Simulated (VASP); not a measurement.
Input of a VASP 6.6.1 run:

Contents of INCAR:

```
SYSTEM = SnO2
PREC = Accurate
ENCUT = 520
EDIFF = 1E-6
ISMEAR = 0
SIGMA = 0.05
LREAL = .FALSE.
LASPH = .TRUE.
NELM = 120
ALGO = Normal
ISIF = 2
LWAVE = .FALSE.
LCHARG = .FALSE.
LDIPOL = .TRUE.
IDIPOL = 3
DIPOL = 0.5 0.5 0.366
GGA = PE
IVDW = 12
NBANDS = 35
GGA_COMPAT = .FALSE.
NELMDL = -8
```

The input KPOINTS:

```
Automatic mesh
0
G
  9 9 1
  0 0 0
```

POSCAR

```
SnO2
1.0
    3.0899080358      0.0000000000      0.0000000000
   -1.5449540179      2.6759388543      0.0000000000
    0.0000000000      0.0000000000     22.4214626176
Sn O
2 4
Direct
    0.0000000000      0.0000000000      0.2555750154
    0.6666666667      1.5000000000      0.4768242441
    0.3333333333      0.6666666667      0.3104494755
    0.3333333333      0.6666666667      0.2007005554
    0.3333333333      0.8333333333      0.5316987041
    0.3333333333      0.8333333333      0.4219497840
```

Potentials or basis: VASP PAW PBE potentials, release 64 (Sn_d, O).

Run with:

```console
$ cat potpaw_PBE.64/Sn_d/POTCAR potpaw_PBE.64/O/POTCAR > POTCAR
$ mpirun -np 1 vasp_std > vasp.out
```

Question: Estimate the largest force.

Answer: 0.267 eV/Å.

Question: Predict the band gap on the k mesh.

Answer: 0.10 eV (least direct gap 0.76 eV).

Question: What does it give for the dispersion energy per atom?

Answer: -0.154 eV.

Forces on the atoms (eV/Å):
```
Sn   0.003  0.000 -0.103
Sn  -0.003  0.000  0.103
O    0.071 -0.123 -0.226
O   -0.008  0.015 -0.050
O    0.008 -0.015  0.050
O   -0.071  0.123  0.226
```

Caveat: the cell differs from its parent crystal (layers slid over each other); semilocal functionals underestimate gaps, and a narrow one can read as zero; spin-orbit coupling is left out, which moves the levels of the heavy elements.

Time and hardware: the PBE+D3(BJ) single point behind this (6 atoms in its input) needed 8.8 min on one MPI rank of virtual AMD Turin. The host was shared with other jobs.
